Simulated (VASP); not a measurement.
# BaAs (Pm-3m) in VASP: further runs

The runs below take BaAs through single point, relaxation of cell and atoms, with PBE.

Everything below comes from runs of VASP 6.6.1. Logs are shortened: lines on timing, memory, paths and dates and some standing lists are left out, and cuts for length are marked.

### 1 The cell of the first run

The structure is cubic, space group Pm-3m (No. 221). The conventional cell has a = 4.025 Å, b = 4.025 Å, c = 4.025 Å, α = 90.00°, β = 90.00°, γ = 90.00°. Within 4.6 Å of Ba (site symmetry m-3m) lie 8 As at 3.49 Å and 6 Ba at 4.02 Å. As (site symmetry m-3m) has 8 Ba at 3.49 Å and 6 As at 4.02 Å within 4.6 Å.

The cell was generated, and may not be a known phase.

### 2 Single point, PBE

INCAR

```
SYSTEM = BaAs
PREC     = Accurate       ! precision mode
ENCUT    = 520            ! plane-wave cutoff, eV
EDIFF    = 1E-6           ! SCF threshold, eV
ISMEAR   = 0              ! smearing method
SIGMA    = 0.1            ! smearing width, eV
LREAL    = .FALSE.        ! projectors in reciprocal space
LASPH    = .TRUE.         ! aspherical terms in the spheres
NELM     = 60             ! most SCF steps
ALGO     = Normal         ! electronic algorithm
ISIF     = 2              ! what is computed and relaxed
LWAVE    = .FALSE.        ! write WAVECAR
LCHARG   = .FALSE.        ! write CHGCAR
GGA      = PE             ! functional
NBANDS   = 14             ! bands
```

KPOINTS

```
Automatic mesh
0
G
  4 4 4
  0 0 0
```

POSCAR

```
BaAs
1.0
    4.0245855900      0.0000000000      0.0000000000
    0.0000000000      4.0245855900      0.0000000000
    0.0000000000      0.0000000000      4.0245855900
Ba As
1 1
Direct
    0.0000000000      0.0000000000      0.0000000000
    0.5000000000      0.5000000000      0.5000000000
```

Potentials or basis: VASP PAW PBE potentials, release 64 (Ba_sv, As).

Command:

```console
cat potpaw_PBE.64/Ba_sv/POTCAR potpaw_PBE.64/As/POTCAR > POTCAR
mpirun -np 1 vasp_std > vasp.out
```

OUTCAR:

```text
SYSTEM = BaAs
   PREC = Accurate
   ENCUT = 520
   EDIFF = 1E-6
   ISMEAR = 0
   LREAL = .FALSE.
   LASPH = .TRUE.
   NELM = 60
   ISIF = 2
   GGA = PE

 ion  position               nearest neighbor table
   1  0.000  0.000  0.000-   2 3.49   2 3.49   2 3.49   2 3.49   2 3.49   2 3.49   2 3.49   2 3.49

   2  0.500  0.500  0.500-   1 3.49   1 3.49   1 3.49   1 3.49   1 3.49   1 3.49   1 3.49   1 3.49

  LATTYP: Found a simple cubic cell.
 ALAT       =     4.0245855900

  Lattice vectors:

 A1 = (   4.0245855900,   0.0000000000,   0.0000000000)
 A2 = (   0.0000000000,   4.0245855900,   0.0000000000)
 A3 = (   0.0000000000,   0.0000000000,   4.0245855900)

Analysis of symmetry for initial positions (statically):
=====================================================================
 Subroutine PRICEL returns:
 Original cell was already a primitive cell.

 Routine SETGRP: Setting up the symmetry group for a
 simple cubic supercell.

 Subroutine GETGRP returns: Found 48 space group operations
 (whereof 48 operations were pure point group operations)
 out of a pool of 48 trial point group operations.

The static configuration has the point symmetry O_h .

Analysis of symmetry for dynamics (positions and initial velocities):
=====================================================================
 Subroutine PRICEL returns:
 Original cell was already a primitive cell.

 Routine SETGRP: Setting up the symmetry group for a
 simple cubic supercell.

 Subroutine GETGRP returns: Found 48 space group operations
 (whereof 48 operations were pure point group operations)
 out of a pool of 48 trial point group operations.

The dynamic configuration has the point symmetry O_h .

 Subroutine INISYM returns: Found 48 space group operations
 (whereof 48 operations are pure point group operations),
 and found     1 'primitive' translations

----------------------------------------------------------------------------------------

                                     Primitive cell

  volume of cell :      65.1874

  direct lattice vectors                    reciprocal lattice vectors
     4.024585590  0.000000000  0.000000000     0.248472787  0.000000000  0.000000000
     0.000000000  4.024585590  0.000000000     0.000000000  0.248472787  0.000000000
     0.000000000  0.000000000  4.024585590     0.000000000  0.000000000  0.248472787

  length of vectors
     4.024585590  4.024585590  4.024585590     0.248472787  0.248472787  0.248472787

  position of ions in fractional coordinates (direct lattice)
     0.000000000  0.000000000  0.000000000
     0.500000000  0.500000000  0.500000000

  ion indices of the primitive-cell ions
   primitive index   ion index
                 1           1
                 2           2

----------------------------------------------------------------------------------------

 KPOINTS: Automatic mesh

Automatic generation of k-mesh.
 Grid dimensions read from file:
 generate k-points for:    4    4    4

 Generating k-lattice:

  Cartesian coordinates                     Fractional coordinates (reciprocal lattice)
     0.062118197  0.000000000  0.000000000     0.250000000  0.000000000  0.000000000
     0.000000000  0.062118197  0.000000000     0.000000000  0.250000000  0.000000000
     0.000000000  0.000000000  0.062118197     0.000000000  0.000000000  0.250000000

  Length of vectors
     0.062118197  0.062118197  0.062118197

  Shift w.r.t. Gamma in fractional coordinates (k-lattice)
     0.000000000  0.000000000  0.000000000

 Subroutine IBZKPT returns following result:
 ===========================================

 Found     10 irreducible k-points:

 Following reciprocal coordinates:
            Coordinates               Weight
  0.000000  0.000000  0.000000      1.000000
  0.250000  0.000000  0.000000      6.000000
  0.500000  0.000000  0.000000      3.000000
  0.250000  0.250000  0.000000     12.000000
  0.500000  0.250000  0.000000     12.000000
  0.500000  0.500000  0.000000      3.000000
  0.250000  0.250000  0.250000      8.000000
  0.500000  0.250000  0.250000     12.000000
  0.500000  0.500000  0.250000      6.000000
  0.500000  0.500000  0.500000      1.000000
   k-points           NKPTS =     10   k-points in BZ     NKDIM =     10   number of bands    NBANDS=     14
   number of dos      NEDOS =    301   number of ions     NIONS =      2
   total plane-waves  NPLWV =  27000
   dimension x,y,z NGX =    30 NGY =   30 NGZ =   30
   dimension x,y,z NGXF=    60 NGYF=   60 NGZF=   60
   ions per type =               1   1
   NGX,Y,Z   is equivalent  to a cutoff of  12.39, 12.39, 12.39 a.u.
   NGXF,Y,Z  is equivalent  to a cutoff of  24.78, 24.78, 24.78 a.u.
 SYSTEM =  BaAs
   PREC   = accura    normal or accurate (medium, high low for compatibility)
   ISTART =      0    job   : 0-new  1-cont  2-samecut
   ICHARG =      2    charge: 1-file 2-atom 10-const
   ISPIN  =      1    spin polarized calculation?
   LNONCOLLINEAR =      F non collinear calculations
   LSORBIT =      F    spin-orbit coupling
   LASPH  =      T    aspherical Exc in radial PAW
   ENCUT  =  520.0 eV  38.22 Ry    6.18 a.u.   7.48  7.48  7.48*2*pi/ulx,y,z
   NELM   =     60;   NELMIN=  2; NELMDL= -5     # of ELM steps
   EDIFF  = 0.1E-05   stopping-criterion for ELM
   LREAL  =      F    real-space projection
   EDIFFG = 0.1E-04   stopping-criterion for IOM
   NSW    =      0    number of steps for IOM
   IBRION =     -1    ionic relax: 0-MD 1-quasi-New 2-CG
   NFREE  =      0    steps in history (QN), initial steepest desc. (CG)
   ISIF   =      2    stress and relaxation
   ISYM   =      2    0-nonsym 1-usesym 2-fastsym
   POTIM  = 0.5000    time-step for ionic-motion
   TEBEG  =    0.0;   TEEND  =   0.0 temperature during run
   PSTRESS=    0.0 pullay stress
   NELECT =      15.0000    total number of electrons
   NUPDOWN=      -1.0000    fix difference up-down
   EMIN   =  10.00;   EMAX   =-10.00  energy-range for DOS
   EFERMI =   0.00;   METHOD = LEGACY
   ISMEAR =     0;   SIGMA  =   0.10  broadening in eV -4-tet -1-fermi 0-gaus
   EFERMI_NEDOS =   21; number of points for ismear=-14 and -15
   IALGO  =     38    algorithm
   IMIX   =      4    mixing-type and parameters
     AMIX     =   0.40;   BMIX     =  1.00
     AMIX_MAG =   1.60;   BMIX_MAG =  1.00
  volume/ion in A,a.u.               =      32.59       219.95
  Fermi-wavevector in a.u.,A,eV,Ry     =   1.003192  1.895758 13.692826  1.006394
  Thomas-Fermi vector in A             =   2.135728
   LORBIT       =      0    0 simple, 1 ext, 2 COOP (PROOUT), +10 PAW based schemes
   GGA     = PE    functional components
   LHFCALC =     F    Hartree Fock is set to
   AEXX    =    0.0000 exact exchange contribution
   IVDW    =     0    specifies the selected vdW correction
   LEPSILON=     F    determine dielectric tensor
   LRPA    =     F    only Hartree local field effects (RPA)
 non-spin polarized calculation
 Gauss-broadening in eV      SIGMA  =   0.10
  energy-cutoff  :      520.00
  volume of cell :       65.19
 maximum number of plane-waves:      1763
 NGX is ok and might be reduce to    30

 number of electron      15.0000000 magnetization

 Free energy of the ion-electron system (eV)
  ---------------------------------------------------
  ext. energy  EPLUGINS =         0.00000000
  ---------------------------------------------------
  free energy    TOTEN  =        -8.20407741 eV

  energy without entropy =       -8.17941652  energy(sigma->0) =       -8.19174697

 E-fermi :   3.0149     XC(G=0):  -9.0989

 val. band max:        2.6553560157   @ k =   0.5000   0.0000   0.0000
 cond. band min:       3.0211496194   @ k =   0.2500   0.0000   0.0000
 fundamental gap:      0.3657936036
 Fermi energy:         3.0148810676

 k-point     1 :       0.0000    0.0000    0.0000
  band No.  band energies     occupation
      1     -24.7985      2.00000
      2      -9.7555      2.00000
      3      -9.7555      2.00000
      4      -9.7555      2.00000
      5      -7.0521      2.00000
      6       3.4147      0.00000
      7       3.4147      0.00000
      8       3.4147      0.00000
      9       3.7596      0.00000
     10       3.7596      0.00000
     11       6.0744      0.00000
     12       8.3113      0.00000
     13       8.3113      0.00000
     14       8.3113      0.00000

 k-point     2 :       0.2500    0.0000    0.0000
  band No.  band energies     occupation
      1     -24.7720      2.00000
      2     -10.2482      2.00000
      3      -9.7142      2.00000
      4      -9.7142      2.00000
      5      -6.5282      2.00000
      6       1.1689      2.00000
      7       3.0211      0.92936
      8       3.0211      0.92936
      9       4.1385      0.00000
     10       5.7294      0.00000
     11       8.0445      0.00000
     12       8.5514      0.00000
     13       8.6510      0.00000
     14       8.6510      0.00000

 k-point     3 :       0.5000    0.0000    0.0000
  band No.  band energies     occupation
      1     -24.7452      2.00000
      2     -10.6441      2.00000
      3      -9.6722      2.00000
      4      -9.6722      2.00000
      5      -6.0302      2.00000
      6      -0.0774      2.00000
      7       2.6554      2.00000
      8       2.6554      2.00000
      9       4.6771      0.00000
     10       8.4117      0.00000
     11       8.6866      0.00000
     12       8.8387      0.00000
     13       8.9585      0.00000
     14       9.4164      0.00000

 k-point     4 :       0.2500    0.2500    0.0000
  band No.  band energies     occupation
      1     -24.7464      2.00000
      2     -10.2135      2.00000
      3     -10.0555      2.00000
      4      -9.6776      2.00000
      5      -6.3501      2.00000
      6       1.1463      2.00000
      7       2.0767      2.00000
      8       3.0788      0.36566
      9       5.0020      0.00000
     10       6.6210      0.00000
     11       6.7499      0.00000
     12       7.1469      0.00000
     13       9.0750      0.00000
     14      10.2285      0.00000

 k-point     5 :       0.5000    0.2500    0.0000
  band No.  band energies     occupation
      1     -24.7204      2.00000
      2     -10.4969      2.00000
      3     -10.0182      2.00000
      4      -9.6403      2.00000
      5      -6.2197      2.00000
      6       0.6663      2.00000
      7       2.0150      2.00000
      8       3.0781      0.37165
      9       4.9980      0.00000
     10       6.8209      0.00000
     11       7.2233      0.00000
     12       7.8026      0.00000
     13       8.2761      0.00000
     14      10.6143      0.00000

 k-point     6 :       0.5000    0.5000    0.0000
  band No.  band energies     occupation
      1     -24.6953      2.00000
      2     -10.3324      2.00000
      3     -10.3324      2.00000
      4      -9.6080      2.00000
      5      -6.4375      2.00000
      6       1.6359      2.00000
      7       1.6359      2.00000
      8       3.7447      0.00000
      9       4.2533      0.00000
     10       5.8032      0.00000
     11       6.3524      0.00000
     12       6.3524      0.00000
     13      10.2536      0.00000
     14      11.2782      0.00000

 k-point     7 :       0.2500    0.2500    0.2500
  band No.  band energies     occupation
      1     -24.7214      2.00000
      2     -10.1538      2.00000
      3     -10.0011      2.00000
      4     -10.0011      2.00000
      5      -6.2680      2.00000
      6       1.6277      2.00000
      7       1.6277      2.00000
      8       1.8497      2.00000
      9       6.1208      0.00000
     10       6.1208      0.00000
     11       6.9700      0.00000
     12       8.5921      0.00000
     13       8.5921      0.00000
     14       9.0296      0.00000

 k-point     8 :       0.5000    0.2500    0.2500
  band No.  band energies     occupation
      1     -24.6962      2.00000
      2     -10.3857      2.00000
      3      -9.9887      2.00000
      4      -9.9452      2.00000
      5      -6.2089      2.00000
      6       0.8573      2.00000
      7       1.2058      2.00000
      8       2.4647      2.00000
      9       6.0773      0.00000
     10       6.1094      0.00000
     11       6.5333      0.00000
     12       9.4404      0.00000
     13       9.7099      0.00000
     14      10.7665      0.00000

 k-point     9 :       0.5000    0.5000    0.2500
  band No.  band energies     occupation
      1     -24.6718      2.00000
      2     -10.2662      2.00000
      3     -10.2662      2.00000
      4      -9.9145      2.00000
      5      -6.2133      2.00000
      6       0.8842      2.00000
      7       0.8842      2.00000
      8       1.5225      2.00000
      9       5.8901      0.00000
     10       7.4466      0.00000
     11       7.4466      0.00000
     12       8.5537      0.00000
     13      10.3514      0.00000
     14      11.3814      0.00000

 k-point    10 :       0.5000    0.5000    0.5000
  band No.  band energies     occupation
      1     -24.6480      2.00000
      2     -10.1977      2.00000
      3     -10.1977      2.00000
      4     -10.1977      2.00000
      5      -5.9502      2.00000
      6       0.2944      2.00000
      7       0.2944      2.00000
      8       0.2944      2.00000
      9       8.9989      0.00000
     10       8.9989      0.00000
     11       8.9989      0.00000
     12      10.2548      0.00000
     13      10.2548      0.00000
     14      10.2548      0.00000

------------------------ aborting loop because EDIFF is reached ----------------------------------------

  FORCE on cell =-STRESS in cart. coord.  units (eV):
  Direction    XX          YY          ZZ          XY          YZ          ZX
  --------------------------------------------------------------------------------------
  -------------------------------------------------------------------------------------
  Total        0.2454141      0.2454141      0.2454141     -0.0000000      0.0000000     -0.0000000
  in kB        6.0317947      6.0317947      6.0317947     -0.0000000      0.0000000     -0.0000000
  external PRESSURE =       6.0317947 kB  Pullay stress =       0.0000000 kB

 VOLUME and BASIS-vectors are now :
 -----------------------------------------------------------------------------
  energy-cutoff  :      520.00
  volume of cell :       65.19
      direct lattice vectors                 reciprocal lattice vectors
     4.024585590  0.000000000  0.000000000     0.248472787  0.000000000  0.000000000
     0.000000000  4.024585590  0.000000000     0.000000000  0.248472787  0.000000000
     0.000000000  0.000000000  4.024585590     0.000000000  0.000000000  0.248472787

 POSITION                                       TOTAL-FORCE (eV/Angst)
 -----------------------------------------------------------------------------------
      0.00000      0.00000      0.00000         0.000000      0.000000      0.000000
      2.01229      2.01229      2.01229         0.000000      0.000000      0.000000
 -----------------------------------------------------------------------------------
    total drift:                                0.000000     -0.000000     -0.000000

  FREE ENERGIE OF THE ION-ELECTRON SYSTEM (eV)
  ---------------------------------------------------
  free  energy   TOTEN  =        -8.2040774070 eV

  energy  without entropy=       -8.1794165241  energy(sigma->0) =       -8.19174697
```

Wall time 4.5 s (1 thread of Intel Xeon 8481C, shared host); peak memory 0.17 GiB.

What came out:

```
Free energy            : -8.2041 eV
Pressure               : 0.6 GPa
Band gap on the k mesh : zero (an odd number of electrons rules out a gap without spin polarisation)
```

Levels at points of the mesh, in eV from the Fermi level:
```tsv
k point	band 4	band 5	band 6	band 7	band 8	band 9	band 10	band 11
(0.00, 0.00, 0.00)	-12.77	-10.07	0.40	0.40	0.40	0.74	0.74	3.06
(0.50, 0.00, 0.00)	-12.69	-9.05	-3.09	-0.36	-0.36	1.66	5.40	5.67
(0.50, 0.50, 0.00)	-12.62	-9.45	-1.38	-1.38	0.73	1.24	2.79	3.34
(0.50, 0.50, 0.50)	-13.21	-8.97	-2.72	-2.72	-2.72	5.98	5.98	5.98
```

Caveat: the k points lie up to 0.39 Å⁻¹ apart, too coarse for converged energies and pressures of a metal; spin-orbit coupling is left out, which moves the levels of the heavy elements; an odd number of electrons without spin polarisation forces a metal; a magnetic or distorted state may lie lower.

(Part 1 of 2 ends here.)

The gap in the log of VASP goes by the Fermi energy; the results here count the filled bands.